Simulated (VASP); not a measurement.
# BSbH6 in VASP: single point with r2SCAN

Aim: the single point of BSbH6 with r2SCAN.

All numbers are computed with VASP 6.6.1; they aren't measurements. Logs are shortened: lines on timing, memory, paths and dates and some standing lists are left out, and cuts for length are marked.

### 1 The cell of the first run

The cell holds a disordered packing, 16 atoms: a = 6.090 Å, b = 7.296 Å, c = 4.532 Å, α = 85.78°, β = 110.53°, γ = 88.10°.

### 2 Single point, r2SCAN

File POSCAR:

```
BSbH6
1.0
    6.0609480000     -0.0739640000     -0.5942470000
    0.3290530000      7.2884240000     -0.0297250000
   -1.1643530000      0.4039020000      4.3614600000
Sb H B
2 12 2
Direct
    0.4891610000      0.9712760000      0.6046150000
    0.8113890000      0.3625180000      0.5673970000
    0.9567080000      0.0041620000      0.9328880000
    0.1799410000      0.1660640000      0.1137550000
    0.1395160000      0.0920080000      0.7546660000
    0.4114530000      0.8056760000      0.0893890000
    0.8709410000      0.1758470000      0.1148640000
    0.3225300000      0.3224120000      0.5241480000
    0.7118010000      0.7778860000      0.2823390000
    0.8827520000      0.7817270000      0.9751560000
    0.5604890000      0.2783920000      0.9665310000
    0.0495810000      0.3532570000      0.1907290000
    0.0185090000      0.9879150000      0.3696380000
    0.7158130000      0.0121590000      0.2111480000
    0.1756260000      0.5917480000      0.0282240000
    0.5701760000      0.5802720000      0.9269890000
```

File INCAR.step1:

```
SYSTEM = BSbH6
PREC     = Accurate       ! precision mode
ENCUT    = 520            ! plane-wave cutoff, eV
ISMEAR   = -1             ! smearing method
SIGMA    = 0.1            ! smearing width, eV
LREAL    = Auto         
LASPH    = .TRUE.         ! aspherical terms in the spheres
NELM     = 60             ! most SCF steps
NBANDS   = 28             ! bands
GGA      = PE             ! functional
ALGO     = Normal         ! electronic algorithm
EDIFF    = 1E-4           ! SCF threshold, eV
LWAVE    = .TRUE.         ! write WAVECAR
LCHARG   = .FALSE.        ! write CHGCAR
```

File INCAR.step2:

```
SYSTEM = BSbH6
PREC     = Accurate       ! precision mode
ENCUT    = 520            ! plane-wave cutoff, eV
EDIFF    = 1E-6           ! SCF threshold, eV
ISMEAR   = -1             ! smearing method
SIGMA    = 0.1            ! smearing width, eV
LREAL    = Auto         
LASPH    = .TRUE.         ! aspherical terms in the spheres
NELM     = 60             ! most SCF steps
ALGO     = Normal         ! electronic algorithm
ISIF     = 2              ! what is computed and relaxed
LWAVE    = .FALSE.        ! write WAVECAR
LCHARG   = .FALSE.        ! write CHGCAR
METAGGA  = R2SCAN         ! meta-GGA
LMIXTAU  = .TRUE.       
NBANDS   = 28             ! bands
ISTART   = 1
```

File KPOINTS:

```
Automatic mesh
0
Gamma
  3 3 4
  0.5 0 0
```

Potentials or basis: VASP PAW PBE potentials, release 64 (Sb, H, B).

Started as:

```
$ cat potpaw_PBE.64/Sb/POTCAR potpaw_PBE.64/H/POTCAR potpaw_PBE.64/B/POTCAR > POTCAR
$ cp INCAR.step1 INCAR
$ mpirun -np 1 vasp_std > vasp.out
$ cp INCAR.step2 INCAR
$ mpirun -np 1 vasp_std > vasp.out
```

OUTCAR:

```text
SYSTEM = BSbH6
   PREC = Accurate
   ENCUT = 520
   EDIFF = 1E-6
   ISMEAR = -1
   LREAL = Auto
   LASPH = .TRUE.
   NELM = 60
   ISIF = 2
   METAGGA = R2SCAN
   ISTART = 1

 ion  position               nearest neighbor table
   1  0.489  0.971  0.605-   2 3.54
   2  0.811  0.363  0.567-   1 3.54
   3  0.957  0.004  0.933-
   4  0.180  0.166  0.114-
   5  0.140  0.092  0.755-
   6  0.411  0.806  0.089-
   7  0.871  0.176  0.115-
   8  0.323  0.322  0.524-
   9  0.712  0.778  0.282-
  10  0.883  0.782  0.975-
  11  0.560  0.278  0.967-
  12  0.050  0.353  0.191-
  13  0.019  0.988  0.370-
  14  0.716  0.012  0.211-
  15  0.176  0.592  0.028-
  16  0.570  0.580  0.927-

  LATTYP: Found a triclinic cell.
 ALAT       =     6.1868728341
 B/A-ratio  =     2.2321911936
 C/A-ratio  =     2.8859656402
 COS(alpha) =     0.0044611401
 COS(beta)  =     0.5155176453
 COS(gamma) =     0.8502891854

  Lattice vectors:

 A1 = (  -4.8965950000,  -0.3299380000,  -3.7672130000)
 A2 = (  -9.4641370000,   6.6285480000,  -7.5641510000)
 A3 = (  -4.3903480000, -15.3106880000,  -8.0692230000)

Analysis of symmetry for initial positions (statically):
=====================================================================
 Subroutine PRICEL returns:
 Original cell was already a primitive cell.

 Routine SETGRP: Setting up the symmetry group for a
 triclinic supercell.

 Subroutine GETGRP returns: Found  1 space group operations
 (whereof  1 operations were pure point group operations)
 out of a pool of  2 trial point group operations.

The static configuration has the point symmetry C_1 .

Analysis of symmetry for dynamics (positions and initial velocities):
=====================================================================
 Subroutine PRICEL returns:
 Original cell was already a primitive cell.

 Routine SETGRP: Setting up the symmetry group for a
 triclinic supercell.

 Subroutine GETGRP returns: Found  1 space group operations
 (whereof  1 operations were pure point group operations)
 out of a pool of  2 trial point group operations.

The dynamic configuration has the point symmetry C_1 .
[... 118 lines left out ...]
   LASPH  =      T    aspherical Exc in radial PAW
   ENCUT  =  520.0 eV  38.22 Ry    6.18 a.u.  11.32 13.57  8.43*2*pi/ulx,y,z
   NELM   =     60;   NELMIN=  2; NELMDL=  0     # of ELM steps
   EDIFF  = 0.1E-05   stopping-criterion for ELM
   LREAL  =      T    real-space projection
   EDIFFG = 0.1E-04   stopping-criterion for IOM
   NSW    =      0    number of steps for IOM
   IBRION =     -1    ionic relax: 0-MD 1-quasi-New 2-CG
   NFREE  =      0    steps in history (QN), initial steepest desc. (CG)
   ISIF   =      2    stress and relaxation
   ISYM   =      2    0-nonsym 1-usesym 2-fastsym
   POTIM  = 0.5000    time-step for ionic-motion
   TEBEG  =    0.0;   TEEND  =   0.0 temperature during run
   PSTRESS=    0.0 pullay stress
   NELECT =      28.0000    total number of electrons
   NUPDOWN=      -1.0000    fix difference up-down
   EMIN   =  10.00;   EMAX   =-10.00  energy-range for DOS
   EFERMI =   0.00;   METHOD = LEGACY
   ISMEAR =    -1;   SIGMA  =   0.10  broadening in eV -4-tet -1-fermi 0-gaus
   EFERMI_NEDOS =   21; number of points for ismear=-14 and -15
   IALGO  =     38    algorithm
   IMIX   =      4    mixing-type and parameters
     AMIX     =   0.40;   BMIX     =  1.00
     AMIX_MAG =   1.60;   BMIX_MAG =  1.00
  volume/ion in A,a.u.               =      11.73        79.18
  Fermi-wavevector in a.u.,A,eV,Ry     =   0.868207  1.640673 10.255848  0.753784
  Thomas-Fermi vector in A             =   1.986852
   LORBIT       =      0    0 simple, 1 ext, 2 COOP (PROOUT), +10 PAW based schemes
   METAGGA = R2SCAN    functional components
   LHFCALC =     F    Hartree Fock is set to
   AEXX    =    0.0000 exact exchange contribution
   IVDW    =     0    specifies the selected vdW correction
   LEPSILON=     F    determine dielectric tensor
   LRPA    =     F    only Hartree local field effects (RPA)
 non-spin polarized calculation
  energy-cutoff  :      520.00
  volume of cell :      187.72
 maximum number of plane-waves:      5091
 NGX is ok and might be reduce to    48
   NGX = 23   NGY = 27   NGZ = 17

 number of electron      27.9999998 magnetization

 Free energy of the ion-electron system (eV)
  ---------------------------------------------------
  ext. energy  EPLUGINS =         0.00000000
  ---------------------------------------------------
  free energy    TOTEN  =       -81.16886986 eV

  energy without entropy =      -81.02398043  energy(sigma->0) =      -81.09642515

 E-fermi :   1.1514     XC(G=0):  -8.9339

 val. band max:        1.1276637091   @ k =   0.1667   0.3333   0.5000
 cond. band min:       1.2199758502   @ k =   0.1667   0.3333   0.2500
 fundamental gap:      0.0923121412
 Fermi energy:         1.1513534059

 k-point     1 :       0.1667   -0.0000    0.0000
  band No.  band energies     occupation
      1      -9.8075      2.00000
      2      -8.2124      2.00000
      3      -6.1722      2.00000
      4      -5.4569      2.00000
      5      -4.3204      2.00000
      6      -3.1497      2.00000
[... 540 lines left out ...]
     25       5.9943      0.00000
     26       6.1669      0.00000
 [bands above 26 left out]

------------------------ aborting loop because EDIFF is reached ----------------------------------------

  FORCE on cell =-STRESS in cart. coord.  units (eV):
  Direction    XX          YY          ZZ          XY          YZ          ZX
  --------------------------------------------------------------------------------------
  -------------------------------------------------------------------------------------
  Total      -18.3651368    -21.7765159    -17.9693934      0.0014994     -0.3074555     -1.2505253
  in kB     -156.7444612   -185.8602133   -153.3668341      0.0127971     -2.6240991    -10.6730989
  external PRESSURE =    -165.3238362 kB  Pullay stress =       0.0000000 kB

 VOLUME and BASIS-vectors are now :
 -----------------------------------------------------------------------------
  energy-cutoff  :      520.00
  volume of cell :      187.72
      direct lattice vectors                 reciprocal lattice vectors
     6.060948000 -0.073964000 -0.594247000     0.169401391 -0.007460764  0.045915000
     0.329053000  7.288424000 -0.029725000     0.000439874  0.137132699 -0.012582026
    -1.164353000  0.403902000  4.361460000     0.023083863 -0.000081915  0.235451168

 POSITION                                       TOTAL-FORCE (eV/Angst)
 -----------------------------------------------------------------------------------
      2.58040      7.28710      2.31745        -0.560634      0.196981     -0.446505
      4.37642      2.81134      1.98174        -0.189718      0.629045     -0.256280
      4.71372      0.33637      3.50011        -0.039266     -0.458579      0.139626
      1.01281      1.24298      0.38427         0.063442     -0.379251     -0.285487
     -0.00282      0.96509      3.20580        -0.389327     -0.136020      0.436136
      2.65482      5.87778      0.12141        -0.184717     -0.866343      0.196974
[... 8 lines left out ...]
      1.22631      4.31132      0.00114        -0.017870      0.421168     -0.245194
      2.56740      4.56151      3.68695        -0.425086      0.296703      0.851373
 -----------------------------------------------------------------------------------
    total drift:                               -0.002970      0.002837     -0.004188

  FREE ENERGIE OF THE ION-ELECTRON SYSTEM (eV)
  ---------------------------------------------------
  free  energy   TOTEN  =       -81.1688698612 eV

  energy  without entropy=      -81.0239804337  energy(sigma->0) =      -81.09642515
```

It took 6 min on 1 thread of Intel Xeon Platinum 8259CL at 2.50GHz (Skylake/Cascade Lake), shared host; peak memory 0.35 GiB.

Results:

| Item | Value |
| --- | --- |
| Free energy | -81.1689 eV |
| Pressure | -16.5 GPa |
| Largest force | 0.997 eV/Å |
| Band gap on the k mesh | zero (bands 14 and 15 overlap by 0.20 eV) |

Forces on the atoms (eV/Å):
```
Sb  -0.561  0.197 -0.447
Sb  -0.190  0.629 -0.256
H   -0.039 -0.459  0.140
H    0.063 -0.379 -0.285
H   -0.389 -0.136  0.436
H   -0.185 -0.866  0.197
H   -0.062 -0.227  0.249
H    0.142 -0.246 -0.083
H   -0.323  0.165 -0.691
H    0.878  0.137 -0.151
H    0.224  0.511 -0.169
H    0.416 -0.294  0.104
H   -0.063  0.660 -0.107
H    0.531 -0.410  0.457
B   -0.018  0.421 -0.245
B   -0.425  0.297  0.851
```

Levels at points of the mesh, in eV from the Fermi level:
| k point | band 10 | band 11 | band 12 | band 13 | band 14 | band 15 | band 16 | band 17 | band 18 | band 19 |
| --- | --- | --- | --- | --- | --- | --- | --- | --- | --- | --- |
| (0.50, 0.00, 0.00) | -1.27 | -0.67 | -0.37 | -0.08 | 0.11 | 0.26 | 0.66 | 0.83 | 1.02 | 1.47 |
| (0.50, 0.00, 0.50) | -2.84 | -1.99 | -1.40 | -0.85 | -0.13 | 0.51 | 1.11 | 1.51 | 1.67 | 1.74 |

Caveat: the k points lie up to 0.37 Å⁻¹ apart; the PAW data sets were made with another functional, which shifts forces and pressure a little; spin-orbit coupling is left out, which moves the levels of the heavy elements.

The gap in the log of VASP goes by the Fermi energy; the results here count the filled bands.